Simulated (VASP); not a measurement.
Input of a VASP 6.6.1 run:

Contents of POSCAR:

```
C
1.0
    1.7834000000     -1.7834000000      0.0000000000
    1.7834000000      0.0000000000     -1.7834000000
    8.3224144400      6.5391927800      6.5391927800
C
12
Direct
    0.5763868067      0.5763868067      0.2708666667
   -0.0347298600     -0.0347298600      0.1042000000
    0.1875034733      0.1875034733      0.4375333333
    0.4097368067      0.4097368067      0.7708666667
    0.7986201400      0.7986201400      0.6042000000
    0.0208534733      0.0208534733      0.9375333333
    0.5347243067      0.5347243067      0.3958666667
    0.9236076400      0.9236076400      0.2292000000
    0.1458409733      0.1458409733      0.5625333333
    0.3680743067      0.3680743067      0.8958666667
   -0.2430423600     -0.2430423600      0.7292000000
    0.3124909733      0.3124909733      0.0625333333
```

INCAR.step1

```
PREC     = Accurate       # precision mode
ENCUT    = 660            # plane-wave cutoff, eV
ISMEAR   = 0              # smearing method
SIGMA    = 0.05           # smearing width, eV
LREAL    = False          # projectors in reciprocal space
LASPH    = True           # aspherical terms in the spheres
NELM     = 120            # most SCF steps
NBANDS   = 36             # bands
GGA      = PE             # functional
ALGO     = Normal         # electronic algorithm
EDIFF    = 1E-5           # SCF threshold, eV
LWAVE    = True           # write WAVECAR
LCHARG   = False          # write CHGCAR
GGA_COMPAT= False
```

The input INCAR.step2:

```
PREC     = Accurate       # precision mode
ENCUT    = 660            # plane-wave cutoff, eV
EDIFF    = 1E-6           # SCF threshold, eV
ISMEAR   = 0              # smearing method
SIGMA    = 0.05           # smearing width, eV
LREAL    = False          # projectors in reciprocal space
LASPH    = True           # aspherical terms in the spheres
NELM     = 120            # most SCF steps
ALGO     = Normal         # electronic algorithm
ISIF     = 2              # what is computed and relaxed
LWAVE    = False          # write WAVECAR
LCHARG   = False          # write CHGCAR
METAGGA  = R2SCAN         # meta-GGA
LMIXTAU  = True         
NBANDS   = 36             # bands
ISTART   = 1            
GGA_COMPAT= False
```

The input KPOINTS:

```
regular mesh
0
Gamma
  10 10 2
```

Potentials or basis: VASP PAW PBE potentials, release 64 (C).

Run with:

```bash
$ cat potpaw_PBE.64/C/POTCAR > POTCAR
$ cp INCAR.step1 INCAR
$ mpirun -np 1 vasp_std > vasp.out
$ cp INCAR.step2 INCAR
$ mpirun -np 1 vasp_std > vasp.out
```

Task: Predict the band gap on the k mesh.

Result: Zero (bands 24 and 25 overlap by 0.65 eV).

Task: What does it give for the largest force?

Result: 5.825 eV/Å.

Stress tensor (GPa, compression positive):
```
 6.59 14.33 14.33
14.33  6.64 14.44
14.33 14.44  6.64
```

Caveat: the cell differs from its parent crystal (the part above a cut slid along it); the cell stands under pressure; the PAW data sets were made with another functional, which shifts forces and pressure a little.

The r2SCAN single point behind this (12 atoms in its input) took 17 min of wall time on one MPI rank of virtual AMD Turin. The host was shared with other jobs, which can slow a run.
